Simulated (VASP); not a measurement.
# WS2 in VASP: single point with PBEsol+D4

Aim: the single point of WS2 with PBEsol+D4.

Program: VASP 6.6.1. These are calculated values, not measurements. Logs are shortened: lines on timing, memory, paths and dates and some standing lists are left out, and cuts for length are marked.

**1. The cell of the first run**

The cell holds a sheet with vacuum, 3 atoms: a = 3.131 Å, b = 3.131 Å, c = 30.080 Å, α = 90.00°, β = 90.00°, γ = 120.00°.

**2. Single point, PBEsol+D4**

Contents of INCAR:

```
ALGO = Normal
DIPOL = 0.5 0.5 0.285
EDIFF = 1E-6
ENCUT = 400
GGA = PS
GGA_COMPAT = F
IDIPOL = 3
ISIF = 2
ISMEAR = 0
IVDW = 13
LASPH = T
LCHARG = F
LDIPOL = T
LREAL = F
LWAVE = F
NBANDS = 20
NELM = 120
NELMDL = -8
PREC = Accurate
SIGMA = 0.03
```

Contents of KPOINTS:

```
k-points
0
Gamma
  12 12 1
```

Contents of POSCAR:

```
WS2
1.0
    3.1307380100      0.0000000000      0.0000000000
   -1.5653690050      2.7112986492      0.0000000000
    0.0000000000      0.0000000000     30.0800000023
S W
2 1
Direct
    0.6666666667      0.3333333333      0.2326980201
    0.6666666667      0.3333333333      0.3371158097
    0.3333333333      0.6666666667      0.2849069149
```

Potentials or basis: VASP PAW PBE potentials, release 64 (S, W_sv).

Launch:

```
$ cat potpaw_PBE.64/S/POTCAR potpaw_PBE.64/W_sv/POTCAR > POTCAR
$ mpirun -np 1 vasp_std > vasp.out
```

OUTCAR:

```text
EDIFF = 1E-6
   ENCUT = 400
   GGA = PS
   ISIF = 2
   ISMEAR = 0
   IVDW = 13
   LASPH = T
   LREAL = F
   NELM = 120
   NELMDL = -8
   PREC = Accurate

 ion  position               nearest neighbor table
   1  0.667  0.333  0.233-   3 2.39   3 2.39   3 2.39
   2  0.667  0.333  0.337-   3 2.39   3 2.39   3 2.39
   3  0.333  0.667  0.285-   1 2.39   2 2.39   1 2.39   2 2.39   1 2.39   2 2.39

  LATTYP: Found a hexagonal cell.
 ALAT       =     3.1307380100
 C/A-ratio  =     9.6079582214

  Lattice vectors:

 A1 = (   3.1307380100,   0.0000000000,   0.0000000000)
 A2 = (  -1.5653690050,   2.7112986492,   0.0000000000)
 A3 = (   0.0000000000,   0.0000000000,  30.0800000023)

Analysis of symmetry for initial positions (statically):
=====================================================================
 Subroutine PRICEL returns:
 Original cell was already a primitive cell.

 Routine SETGRP: Setting up the symmetry group for a
 hexagonal supercell.

 Subroutine GETGRP returns: Found 12 space group operations
 (whereof  6 operations were pure point group operations)
 out of a pool of 24 trial point group operations.

The static configuration has the point symmetry C_3v.
 The point group associated with its full space group is D_3h.

Analysis of symmetry for dynamics (positions and initial velocities):
=====================================================================
 Subroutine PRICEL returns:
 Original cell was already a primitive cell.

 Routine SETGRP: Setting up the symmetry group for a
 hexagonal supercell.

 Subroutine GETGRP returns: Found 12 space group operations
 (whereof  6 operations were pure point group operations)
 out of a pool of 24 trial point group operations.

The dynamic configuration has the point symmetry C_3v.
 The point group associated with its full space group is D_3h.

 Subroutine INISYM returns: Found 12 space group operations
 (whereof  6 operations are pure point group operations),
 and found     1 'primitive' translations

----------------------------------------------------------------------------------------

                                     Primitive cell

  volume of cell :     255.3300

  direct lattice vectors                    reciprocal lattice vectors
     3.130738010  0.000000000  0.000000000     0.319413505  0.184413473  0.000000000
    -1.565369005  2.711298649  0.000000000     0.000000000  0.368826946  0.000000000
     0.000000000  0.000000000 30.080000002     0.000000000  0.000000000  0.033244681

  length of vectors
     3.130738010  3.130738010 30.080000002     0.368826946  0.368826946  0.033244681

  position of ions in fractional coordinates (direct lattice)
     0.666666667  0.333333333  0.232698020
     0.666666667  0.333333333  0.337115810
     0.333333333  0.666666667  0.284906915

  ion indices of the primitive-cell ions
   primitive index   ion index
                 1           1
                 2           2
                 3           3

----------------------------------------------------------------------------------------

 KPOINTS: k-points

Automatic generation of k-mesh.
 Grid dimensions read from file:
 generate k-points for:   12   12    1

 Generating k-lattice:

  Cartesian coordinates                     Fractional coordinates (reciprocal lattice)
     0.026617792  0.015367789  0.000000000     0.083333333  0.000000000  0.000000000
     0.000000000  0.030735579  0.000000000     0.000000000  0.083333333  0.000000000
     0.000000000  0.000000000  0.033244681     0.000000000  0.000000000  1.000000000

  Length of vectors
     0.030735579  0.030735579  0.033244681

  Shift w.r.t. Gamma in fractional coordinates (k-lattice)
     0.000000000  0.000000000  0.000000000

 Subroutine IBZKPT returns following result:
 ===========================================

 Found     19 irreducible k-points:

 Following reciprocal coordinates:
            Coordinates               Weight
  0.000000  0.000000  0.000000      1.000000
  0.083333 -0.000000  0.000000      6.000000
  0.166667 -0.000000  0.000000      6.000000
  0.250000 -0.000000  0.000000      6.000000
  0.333333  0.000000  0.000000      6.000000
  0.416667  0.000000  0.000000      6.000000
[... 11 lines left out ...]
  0.333333  0.250000  0.000000     12.000000
  0.333333  0.333333  0.000000      2.000000
   k-points           NKPTS =     19   k-points in BZ     NKDIM =     19   number of bands    NBANDS=     20
   number of dos      NEDOS =    301   number of ions     NIONS =      3
   total plane-waves  NPLWV =  78400
   dimension x,y,z NGX =    20 NGY =   20 NGZ =  196
   dimension x,y,z NGXF=    40 NGYF=   40 NGZF=  392
   ions per type =               2   1
   NGX,Y,Z   is equivalent  to a cutoff of  10.62, 10.62, 10.83 a.u.
   NGXF,Y,Z  is equivalent  to a cutoff of  21.24, 21.24, 21.67 a.u.
 SYSTEM =  unknown system
   PREC   = accura    normal or accurate (medium, high low for compatibility)
   ISTART =      0    job   : 0-new  1-cont  2-samecut
   ICHARG =      2    charge: 1-file 2-atom 10-const
   ISPIN  =      1    spin polarized calculation?
   LNONCOLLINEAR =      F non collinear calculations
   LSORBIT =      F    spin-orbit coupling
   LASPH  =      T    aspherical Exc in radial PAW
   ENCUT  =  400.0 eV  29.40 Ry    5.42 a.u.   5.11  5.11 49.05*2*pi/ulx,y,z
   NELM   =    120;   NELMIN=  2; NELMDL= -8     # of ELM steps
   EDIFF  = 0.1E-05   stopping-criterion for ELM
   LREAL  =      F    real-space projection
   EDIFFG = 0.1E-04   stopping-criterion for IOM
   NSW    =      0    number of steps for IOM
   IBRION =     -1    ionic relax: 0-MD 1-quasi-New 2-CG
   NFREE  =      0    steps in history (QN), initial steepest desc. (CG)
   ISIF   =      2    stress and relaxation
   ISYM   =      2    0-nonsym 1-usesym 2-fastsym
   POTIM  = 0.5000    time-step for ionic-motion
   TEBEG  =    0.0;   TEEND  =   0.0 temperature during run
   PSTRESS=    0.0 pullay stress
   NELECT =      26.0000    total number of electrons
   NUPDOWN=      -1.0000    fix difference up-down
   EMIN   =  10.00;   EMAX   =-10.00  energy-range for DOS
   EFERMI =   0.00;   METHOD = LEGACY
   ISMEAR =     0;   SIGMA  =   0.03  broadening in eV -4-tet -1-fermi 0-gaus
   EFERMI_NEDOS =   21; number of points for ismear=-14 and -15
   IALGO  =     38    algorithm
   IMIX   =      4    mixing-type and parameters
     AMIX     =   0.40;   BMIX     =  1.00
     AMIX_MAG =   1.60;   BMIX_MAG =  1.00
  volume/ion in A,a.u.               =      85.11       574.35
  Fermi-wavevector in a.u.,A,eV,Ry     =   0.764479  1.444655  7.951618  0.584427
  Thomas-Fermi vector in A             =   1.864389
   LORBIT       =      0    0 simple, 1 ext, 2 COOP (PROOUT), +10 PAW based schemes
   GGA     = PS    functional components
   LHFCALC =     F    Hartree Fock is set to
   AEXX    =    0.0000 exact exchange contribution
   IVDW    =    13    specifies the selected vdW correction
   LEPSILON=     F    determine dielectric tensor
   LRPA    =     F    only Hartree local field effects (RPA)
 non-spin polarized calculation
 Gauss-broadening in eV      SIGMA  =   0.03
  energy-cutoff  :      400.00
  volume of cell :      255.33
 maximum number of plane-waves:      4669
   NGX = 11   NGY = 11   NGZ = 99

 dipolmoment           0.000000      0.000000     -0.000027 electrons x Angstroem

 number of electron      26.0000004 magnetization

 dipolmoment           0.000000      0.000000      0.000005 electrons x Angstroem

 Free energy of the ion-electron system (eV)
  ---------------------------------------------------
  ext. energy  EPLUGINS =         0.00000000
  ---------------------------------------------------
  free energy    TOTEN  =       -25.24462701 eV

  energy without entropy =      -25.24462701  energy(sigma->0) =      -25.24462701

 E-fermi :  -2.9115     XC(G=0):  -2.6307

 val. band max:       -3.0970742559   @ k =   0.3333   0.3333   0.0000
 cond. band min:      -1.0950798077   @ k =   0.1667   0.1667   0.0000
 fundamental gap:      2.0019944483
 Fermi energy:        -2.9114847534

 k-point     1 :       0.0000    0.0000    0.0000
  band No.  band energies     occupation
      1     -76.9842      2.00000
      2     -41.2751      2.00000
      3     -41.0624      2.00000
      4     -41.0624      2.00000
      5     -18.0436      2.00000
      6     -16.3487      2.00000
[... 12 lines left out ...]
     19       2.2890      0.00000
     20       2.5665      0.00000

 k-point     2 :       0.0833   -0.0000    0.0000
  band No.  band energies     occupation
      1     -76.9827      2.00000
      2     -41.2701      2.00000
      3     -41.0899      2.00000
      4     -41.0687      2.00000
      5     -17.9202      2.00000
      6     -16.3027      2.00000
[... 12 lines left out ...]
     19       2.4319      0.00000
     20       2.7778      0.00000

 k-point     3 :       0.1667   -0.0000    0.0000
  band No.  band energies     occupation
      1     -76.9788      2.00000
      2     -41.2565      2.00000
      3     -41.1645      2.00000
      4     -41.0860      2.00000
      5     -17.5681      2.00000
      6     -16.1719      2.00000
[... 12 lines left out ...]
     19       2.8480      0.00000
     20       3.2213      0.00000

 k-point     4 :       0.2500   -0.0000    0.0000
  band No.  band energies     occupation
      1     -76.9734      2.00000
      2     -41.2649      2.00000
      3     -41.2378      2.00000
      4     -41.1096      2.00000
      5     -17.0430      2.00000
      6     -15.9789      2.00000
[... 314 lines left out ...]
 k-point    18 :       0.3333    0.2500    0.0000
  band No.  band energies     occupation
      1     -76.9608      2.00000
      2     -41.3922      2.00000
      3     -41.2727      2.00000
      4     -41.1933      2.00000
      5     -15.4686      2.00000
      6     -15.3815      2.00000
[... 12 lines left out ...]
     19       4.7645      0.00000
     20       6.1023      0.00000

 k-point    19 :       0.3333    0.3333    0.0000
  band No.  band energies     occupation
      1     -76.9600      2.00000
      2     -41.3603      2.00000
      3     -41.3214      2.00000
      4     -41.1908      2.00000
      5     -15.3638      2.00000
      6     -15.3331      2.00000
[... 12 lines left out ...]
     19       4.1461      0.00000
     20       6.2825      0.00000

------------------------ aborting loop because EDIFF is reached ----------------------------------------

 vacuum level on the upper side and lower side of the slab       (xc-potential included)        -0.007        -0.007

  DFT-D4 for vdW energy calculation

  Edisp (eV):   -0.52481

  FORCE on cell =-STRESS in cart. coord.  units (eV):
  Direction    XX          YY          ZZ          XY          YZ          ZX
  --------------------------------------------------------------------------------------
  -------------------------------------------------------------------------------------
  Total       0.03401     0.03401     0.03554     0.00000     0.00000     0.00000
  in kB       0.21344     0.21344     0.22304     0.00000     0.00000     0.00000
  external pressure =        0.22 kB  Pullay stress =        0.00 kB

 VOLUME and BASIS-vectors are now :
 -----------------------------------------------------------------------------
  energy-cutoff  :      400.00
  volume of cell :      255.33
      direct lattice vectors                 reciprocal lattice vectors
     3.130738010  0.000000000  0.000000000     0.319413505  0.184413473  0.000000000
    -1.565369005  2.711298649  0.000000000     0.000000000  0.368826946  0.000000000
     0.000000000  0.000000000 30.080000002     0.000000000  0.000000000  0.033244681

 POSITION                                       TOTAL-FORCE (eV/Angst)
 -----------------------------------------------------------------------------------
      1.56537      0.90377      6.99956         0.000000      0.000000     -0.016782
      1.56537      0.90377     10.14044         0.000000      0.000000      0.016782
     -0.00000      1.80753      8.57000        -0.000000     -0.000000      0.000000
 -----------------------------------------------------------------------------------
    total drift:                                0.000001     -0.000000      0.000237

  FREE ENERGIE OF THE ION-ELECTRON SYSTEM (eV)
  ---------------------------------------------------
  free  energy   TOTEN  =       -25.7694355775 eV

  energy  without entropy=      -25.7694355775  energy(sigma->0) =      -25.76943558

 vacuum level on the upper side and lower side of the slab         2.583         2.583
```

Wall time 3.2 min (1 thread of Intel Xeon 8481C, shared host); peak memory 0.27 GiB.

Results:

| Item | Value |
| --- | --- |
| Free energy | -25.7694 eV |
| Largest force | 0.017 eV/Å |
| Band gap on the k mesh | 2.00 eV (least direct gap 2.01 eV) |
| Dispersion energy per atom | -0.175 eV |

Forces on the atoms (eV/Å):
```
S    0.000  0.000 -0.017
S    0.000  0.000  0.017
W    0.000  0.000  0.000
```

Caveat: the PAW data sets were made with another functional, which shifts forces and pressure a little; spin-orbit coupling is left out, which moves the levels of the heavy elements.
